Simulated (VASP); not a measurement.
Here is a VASP 6.6.1 calculation.

INCAR

```
SYSTEM = Al2Cu
PREC = Accurate
ENCUT = 520
EDIFF = 1E-7
ISMEAR = 0
SIGMA = 0.1
LREAL = .FALSE.
LASPH = .TRUE.
NELM = 80
ALGO = Fast
ISIF = 2
LWAVE = .FALSE.
LCHARG = .FALSE.
GGA = PS
NBANDS = 26
```

KPOINTS

```
regular mesh
0
G
  10 10 6
  0 0 0
```

The input POSCAR:

```
Al2Cu
1.0
    3.0349695467      3.0349695467      0.0000000000
   -2.8566145699      2.8566145699      0.0000000000
    0.0000000000      0.0000000000      5.6169707535
Al Cu
4 2
Direct
    0.5000000000      0.0000000000      0.2543940085
    0.0000000000      0.5000000000      0.2456059915
    0.0000000000      0.5000000000      0.7543940085
    0.5000000000      0.0000000000      0.7456059915
    0.0000000000      0.0000000000      0.5000000000
    0.5000000000      0.5000000000      0.0000000000
```

Potentials or basis: VASP PAW PBE potentials, release 64 (Al, Cu).

Launch:

```bash
$ cat potpaw_PBE.64/Al/POTCAR potpaw_PBE.64/Cu/POTCAR > POTCAR
$ mpirun -np 1 vasp_std > vasp.out
```

Q: What does it give for the pressure?

A: -2.9 GPa.

Q: What does it give for the largest force?

A: 0.004 eV/Å.

Q: Predict the band gap on the k mesh.

A: Zero (bands 17 and 18 overlap by 3.99 eV).

Stress tensor (GPa, compression positive):
```
-4.51 -4.76  0.00
-4.76 -4.51  0.00
 0.00  0.00  0.21
```

Caveat: the cell differs from its parent crystal (uniaxial strain along a: +6.0 %, then relaxed in part); the PAW data sets were made with another functional, which shifts forces and pressure a little.

The PBEsol single point behind this (6 atoms in its input) took 5.7 min of wall time on one MPI rank of Intel Xeon Platinum 8259CL (Skylake/Cascade Lake). The host was shared with other jobs.
